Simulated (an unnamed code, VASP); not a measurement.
Two plane-wave programs on InSb

```
In Sb
1.0
     4.64532    0.00000    0.00000
    -2.32266    4.02297    0.00000
     0.00000    0.00000   19.04912
In Sb
2 2
Direct
  0.33333 0.66667 0.27689
  0.33333 0.66667 0.54329
  0.66667 0.33333 0.23623
  0.66667 0.33333 0.50262
```

Alike in both runs: task single point; functional PBE; dispersion D3(BJ); k mesh 6 × 6 × 1; occupations gaussian, width 0.05 eV; no spin polarisation.

```csv
,VASP,unnamed code
version,VASP 6.6.1,unnamed code
potentials or method,"VASP PAW PBE potentials, release 64 (In_d, Sb), cutoff 400 eV","scalar-relativistic, plane waves, PAW"
valence electrons in the cell,36,56
```

```tsv
	VASP	unnamed code	unnamed code less VASP
gap on the k mesh at the Fermi level (eV)	0.15	0.17	+0.019
least direct gap on the mesh (eV)	0.16	0.17	+0.008
rms of the force components (eV/Å)	0.038	0.037	-0.0010
```

VASP's potentials hold 36 valence electrons a cell and the unnamed code's 56, so a difference there can come from the potentials and not from the codes.

Spin-orbit coupling is off throughout.

Cost of the runs:

- unnamed code: 5.8 s of wall time on 1 thread of an Intel Xeon Platinum 8559C (Emerald Rapids), started by `dft run input.yaml --threads 1 --pin off --max-ram 3072MiB --backend cpu --events-out ev --progress --plain --runs-dir out`.

Each run was timed once on a shared host, so it is rough. A run may also have computed things that aren't shown. The unnamed code was a development build.
